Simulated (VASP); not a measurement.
Here is a VASP 6.6.1 calculation.

File INCAR:

```
SYSTEM = PbS
ALGO     = Normal         ! electronic algorithm
EDIFF    = 1E-6           ! SCF threshold, eV
ENCUT    = 500            ! plane-wave cutoff, eV
GGA      = CA             ! functional
GGA_COMPAT= .False.      
ISIF     = 2              ! what is computed and relaxed
ISMEAR   = -1             ! smearing method
LASPH    = .True.         ! aspherical terms in the spheres
LCHARG   = .False.        ! write CHGCAR
LREAL    = .False.        ! projectors in reciprocal space
LWAVE    = .False.        ! write WAVECAR
NBANDS   = 17             ! bands
NELM     = 120            ! most SCF steps
PREC     = Accurate       ! precision mode
SIGMA    = 0.1            ! smearing width, eV
```

The input KPOINTS:

```
k-points
0
Gamma
  6 6 6
  0 0 0
```

Contents of POSCAR:

```
PbS
1.0
    4.1257321255      0.0000000000      0.0000000000
   -2.0628660577      3.5729888265      0.0000000000
    0.0000000000      0.0000000000      3.8215446405
Pb S
1 1
Direct
    0.0000000000      0.0000000000      0.0000000000
    0.6666666667      0.3333333333      0.5000000000
```

Potentials or basis: VASP PAW LDA potentials, release 64 (Pb_d, S).

Command:

```console
$ cat potpaw_LDA.64/Pb_d/POTCAR potpaw_LDA.64/S/POTCAR > POTCAR
$ mpirun -np 1 vasp_std > vasp.out
```

Predict the band gap on the k mesh.

zero (bands 10 and 11 overlap by 0.47 eV).

What does it give for the pressure?

-5.5 GPa.

Stress tensor (GPa, compression positive):
```
-5.28  0.00  0.00
 0.00 -5.28  0.00
 0.00  0.00 -6.08
```

Caveat: the cell stands under tension; semilocal functionals underestimate gaps, and a narrow one can read as zero; spin-orbit coupling is left out, which moves the levels of the heavy elements.

Cost: the LDA single point behind this (2 atoms in its input) took 30 s on one MPI rank of Intel Xeon Platinum 8259CL (Skylake/Cascade Lake). The host was shared with other jobs, which can slow a run.
